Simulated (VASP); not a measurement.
# B2O3 in VASP: a series of runs, part 2 of 2

VASP 6.6.1. Earlier steps stand in the parts before.

**3. Single point, PBE**

Input file INCAR:

```
  PREC = Accurate
  ENCUT = 1000
  EDIFF = 1E-6
  ISMEAR = 0
  SIGMA = 0.02
  LREAL = Auto
  LASPH = True
  NELM = 120
  ALGO = Normal
  ISIF = 2
  LWAVE = False
  LCHARG = False
  GGA = PE
  NBANDS = 49
  GGA_COMPAT = False
```

Input file KPOINTS:

```
regular mesh
0
Gamma
  3 3 4
```

Input file POSCAR:

```
B2O3
1.0
    7.0877050000      0.5507160000      1.1362870000
    0.5443440000      6.4508600000     -0.0235140000
    1.1073110000     -0.0117510000      5.5675450000
B O
6 9
Direct
    0.3718656529      0.4555573004      0.5004771498
    0.0395687373      0.6304406119      0.4948512454
    0.7486315783      0.8603999495      0.4816463994
    0.5838280319      0.2157311076      0.6982353530
    0.8465632984      0.5240938742      0.2642295039
    0.6463282545      0.3314333485      0.0844955570
    0.4553243648      0.3955511213      0.2496894957
    0.8160455608      0.3729204985      0.1221545856
    0.4591203308      0.3934107495      0.6763907505
    0.7180090657      0.7141685152      0.3277069404
    0.9087128494      0.8189662367      0.5653996405
    0.0084079507      0.4825099977      0.3442971863
    0.1925620299      0.5913680617      0.5870199824
    0.6772038111      0.2144352382      0.8701799769
    0.6147894912      0.0435333613      0.5402280255
```

Potentials or basis: VASP PAW PBE potentials, release 64 (B_h, O_h).

Run with:

```bash
> cat potpaw_PBE.64/B_h/POTCAR potpaw_PBE.64/O_h/POTCAR > POTCAR
> mpirun -np 1 vasp_std > vasp.out
```

OUTCAR:

```text
PREC = Accurate
   ENCUT = 1000
   EDIFF = 1E-6
   ISMEAR = 0
   LREAL = Auto
   LASPH = True
   NELM = 120
   ISIF = 2
   GGA = PE

 ion  position               nearest neighbor table
   1  0.372  0.456  0.500-   7 1.37  13 1.38   9 1.38
   2  0.040  0.630  0.495-  13 1.36  12 1.38  11 1.39
   3  0.749  0.860  0.482-  15 1.37  11 1.38  10 1.39
   4  0.584  0.216  0.698-  14 1.36   9 1.38  15 1.38
   5  0.847  0.524  0.264-   8 1.37  12 1.38  10 1.38
   6  0.646  0.331  0.084-   7 1.37  14 1.37   8 1.38
   7  0.455  0.396  0.250-   6 1.37   1 1.37
   8  0.816  0.373  0.122-   5 1.37   6 1.38
   9  0.459  0.393  0.676-   4 1.38   1 1.38
  10  0.718  0.714  0.328-   5 1.38   3 1.39
  11  0.909  0.819  0.565-   3 1.38   2 1.39
  12  0.008  0.483  0.344-   5 1.38   2 1.38
  13  0.193  0.591  0.587-   2 1.36   1 1.38
  14  0.677  0.214  0.870-   4 1.36   6 1.37
  15  0.615  0.044  0.540-   3 1.37   4 1.38

  LATTYP: Found a triclinic cell.
 ALAT       =     7.1993054127
 B/A-ratio  =     0.7884932896
 C/A-ratio  =     0.8992296241
 COS(alpha) =     0.0107767528
 COS(beta)  =     0.1584313893
 COS(gamma) =     0.3466841504

  Lattice vectors:

 A1 = (  -7.0877050000,  -0.5507160000,  -1.1362870000)
 A2 = (  -1.1073110000,   0.0117510000,  -5.5675450000)
 A3 = (  -0.5443440000,  -6.4508600000,   0.0235140000)

Analysis of symmetry for initial positions (statically):
=====================================================================
 Subroutine PRICEL returns:
 Original cell was already a primitive cell.

 Routine SETGRP: Setting up the symmetry group for a
 triclinic supercell.

 Subroutine GETGRP returns: Found  1 space group operations
 (whereof  1 operations were pure point group operations)
 out of a pool of  2 trial point group operations.

The static configuration has the point symmetry C_1 .

Analysis of symmetry for dynamics (positions and initial velocities):
=====================================================================
 Subroutine PRICEL returns:
 Original cell was already a primitive cell.

 Routine SETGRP: Setting up the symmetry group for a
 triclinic supercell.

 Subroutine GETGRP returns: Found  1 space group operations
 (whereof  1 operations were pure point group operations)
 out of a pool of  2 trial point group operations.

The dynamic configuration has the point symmetry C_1 .

 Subroutine INISYM returns: Found  1 space group operations
 (whereof  1 operations are pure point group operations),
 and found     1 'primitive' translations

----------------------------------------------------------------------------------------

                                     Primitive cell

  volume of cell :     244.7489

  direct lattice vectors                    reciprocal lattice vectors
     7.087705000  0.550716000  1.136287000     0.146742945 -0.012489114 -0.029211589
     0.544344000  6.450860000 -0.023514000    -0.012582236  0.156090142  0.002831888
[... 72 lines left out ...]
 -0.333333  0.333333  0.000000      2.000000
 -0.000000  0.000000  0.250000      2.000000
[... 11 lines left out ...]
  0.333333  0.333333  0.500000      2.000000
 -0.333333  0.333333  0.500000      2.000000
   k-points           NKPTS =     19   k-points in BZ     NKDIM =     19   number of bands    NBANDS=     49
   number of dos      NEDOS =    301   number of ions     NIONS =     15
   total plane-waves  NPLWV = 336000
   dimension x,y,z NGX =    80 NGY =   70 NGZ =   60
   dimension x,y,z NGXF=   160 NGYF=  140 NGZF=  120
   ions per type =               6   9
   NGX,Y,Z   is equivalent  to a cutoff of  18.47, 17.98, 17.57 a.u.
   NGXF,Y,Z  is equivalent  to a cutoff of  36.95, 35.95, 35.14 a.u.
 SYSTEM =  unknown system
   PREC   = accura    normal or accurate (medium, high low for compatibility)
   ISTART =      0    job   : 0-new  1-cont  2-samecut
   ICHARG =      2    charge: 1-file 2-atom 10-const
   ISPIN  =      1    spin polarized calculation?
   LNONCOLLINEAR =      F non collinear calculations
   LSORBIT =      F    spin-orbit coupling
   LASPH  =      T    aspherical Exc in radial PAW
   ENCUT  = 1000.0 eV  73.50 Ry    8.57 a.u.  18.56 16.69 14.64*2*pi/ulx,y,z
   NELM   =    120;   NELMIN=  2; NELMDL= -5     # of ELM steps
   EDIFF  = 0.1E-05   stopping-criterion for ELM
   LREAL  =      T    real-space projection
   EDIFFG = 0.1E-04   stopping-criterion for IOM
   NSW    =      0    number of steps for IOM
[... 5 lines left out ...]
   TEBEG  =    0.0;   TEEND  =   0.0 temperature during run
   PSTRESS=    0.0 pullay stress
   NELECT =      72.0000    total number of electrons
   NUPDOWN=      -1.0000    fix difference up-down
   EMIN   =  10.00;   EMAX   =-10.00  energy-range for DOS
   EFERMI =   0.00;   METHOD = LEGACY
   ISMEAR =     0;   SIGMA  =   0.02  broadening in eV -4-tet -1-fermi 0-gaus
   EFERMI_NEDOS =   21; number of points for ismear=-14 and -15
   IALGO  =     38    algorithm
   IMIX   =      4    mixing-type and parameters
     AMIX     =   0.40;   BMIX     =  1.00
     AMIX_MAG =   1.60;   BMIX_MAG =  1.00
  volume/ion in A,a.u.               =      16.32       110.11
  Fermi-wavevector in a.u.,A,eV,Ry     =   1.088793  2.057521 16.129307  1.185471
  Thomas-Fermi vector in A             =   2.224982
   LORBIT       =      0    0 simple, 1 ext, 2 COOP (PROOUT), +10 PAW based schemes
   GGA     = PE    functional components
   LHFCALC =     F    Hartree Fock is set to
   AEXX    =    0.0000 exact exchange contribution
   IVDW    =     0    specifies the selected vdW correction
   LEPSILON=     F    determine dielectric tensor
   LRPA    =     F    only Hartree local field effects (RPA)
 non-spin polarized calculation
 Gauss-broadening in eV      SIGMA  =   0.02
  energy-cutoff  :     1000.00
  volume of cell :      244.75
 maximum number of plane-waves:     17611
 NGX is ok and might be reduce to    80
   NGX = 37   NGY = 33   NGZ = 29

 number of electron      71.9999999 magnetization

 Free energy of the ion-electron system (eV)
  ---------------------------------------------------
  ext. energy  EPLUGINS =         0.00000000
  ---------------------------------------------------
  free energy    TOTEN  =      -121.13316859 eV

  energy without entropy =     -121.13316859  energy(sigma->0) =     -121.13316859

 E-fermi :  -2.8947     XC(G=0):  -6.8271

 val. band max:       -2.9939694428   @ k =   0.3333   0.3333   0.2500
 cond. band min:       3.2395243949   @ k =   0.0000   0.0000   0.0000
 fundamental gap:      6.2334938377
 Fermi energy:        -2.8946647709

 k-point     1 :       0.0000    0.0000    0.0000
  band No.  band energies     occupation
      1     -22.5883      2.00000
      2     -21.9701      2.00000
      3     -21.5043      2.00000
      4     -21.4719      2.00000
      5     -20.8107      2.00000
      6     -20.7024      2.00000
[... 958 lines left out ...]
     47       7.6625      0.00000
     48       8.2693      0.00000
 [bands above 48 left out]

------------------------ aborting loop because EDIFF is reached ----------------------------------------

  FORCE on cell =-STRESS in cart. coord.  units (eV):
  Direction    XX          YY          ZZ          XY          YZ          ZX
  --------------------------------------------------------------------------------------
  -------------------------------------------------------------------------------------
  Total        0.0372820      0.1375310     -0.1967812      0.2431830     -0.1029870      0.0010311
  in kB        0.2440559      0.9003066     -1.2881709      1.5919268     -0.6741741      0.0067501
  external PRESSURE =      -0.0479361 kB  Pullay stress =       0.0000000 kB

 VOLUME and BASIS-vectors are now :
 -----------------------------------------------------------------------------
  energy-cutoff  :     1000.00
  volume of cell :      244.75
      direct lattice vectors                 reciprocal lattice vectors
     7.087705000  0.550716000  1.136287000     0.146742945 -0.012489114 -0.029211589
     0.544344000  6.450860000 -0.023514000    -0.012582236  0.156090142  0.002831888
     1.107311000 -0.011751000  5.567545000    -0.030002085  0.003208150  0.185586167

 POSITION                                       TOTAL-FORCE (eV/Angst)
 -----------------------------------------------------------------------------------
      3.43784      3.13765      3.19826        -0.000086      0.003737      0.005548
      1.17158      4.08286      2.78524         0.011234      0.001495      0.010063
      6.30777      5.95694      3.51202        -0.010851      0.018161      0.003908
      5.02860      1.70497      4.54578        -0.002321      0.003253     -0.002720
      6.57806      3.84397      2.42072        -0.001457     -0.007643     -0.012724
      4.85496      2.49298      1.19705        -0.002414     -0.006907     -0.004743
      3.71900      2.79947      1.89824         0.018418      0.001589      0.013324
      6.12215      2.85363      1.59859        -0.013108      0.006186      0.004059
      4.21724      2.78273      4.27828         0.002350     -0.011013     -0.014665
      5.84066      4.99857      2.62359         0.008940     -0.007855      0.003342
      7.51256      5.77684      4.16119        -0.007009     -0.011165     -0.011140
      0.70349      3.11319      1.91510        -0.008787      0.011237      0.003710
      2.33674      3.91398      3.47316         0.007909     -0.010879     -0.014640
      5.88011      1.74601      5.60922        -0.014799      0.014346      0.005643
      4.97934      0.61305      3.70530         0.011981     -0.004542      0.011033
 -----------------------------------------------------------------------------------
    total drift:                                0.001775     -0.000579      0.000449

  FREE ENERGIE OF THE ION-ELECTRON SYSTEM (eV)
  ---------------------------------------------------
  free  energy   TOTEN  =      -121.1331685940 eV

  energy  without entropy=     -121.1331685940  energy(sigma->0) =     -121.13316859
```

It took 15 min on 1 thread of Intel Xeon Platinum 8259CL at 2.50GHz (Skylake/Cascade Lake), shared host; peak memory 0.85 GiB.

Results:

* Free energy: -121.1332 eV
* Pressure: 0.0 GPa
* Largest force: 0.023 eV/Å
* Band gap on the k mesh: 6.23 eV (least direct gap 6.25 eV)

Forces in eV/Å, atoms in the order of the input:
```
B    0.000  0.004  0.006
B    0.011  0.001  0.010
B   -0.011  0.018  0.004
B   -0.002  0.003 -0.003
B   -0.001 -0.008 -0.013
B   -0.002 -0.007 -0.005
O    0.018  0.002  0.013
O   -0.013  0.006  0.004
O    0.002 -0.011 -0.015
O    0.009 -0.008  0.003
O   -0.007 -0.011 -0.011
O   -0.009  0.011  0.004
O    0.008 -0.011 -0.015
O   -0.015  0.014  0.006
O    0.012 -0.005  0.011
```

Stress tensor (GPa, compression positive):
```
 0.02  0.16  0.00
 0.16  0.09 -0.07
 0.00 -0.07 -0.13
```
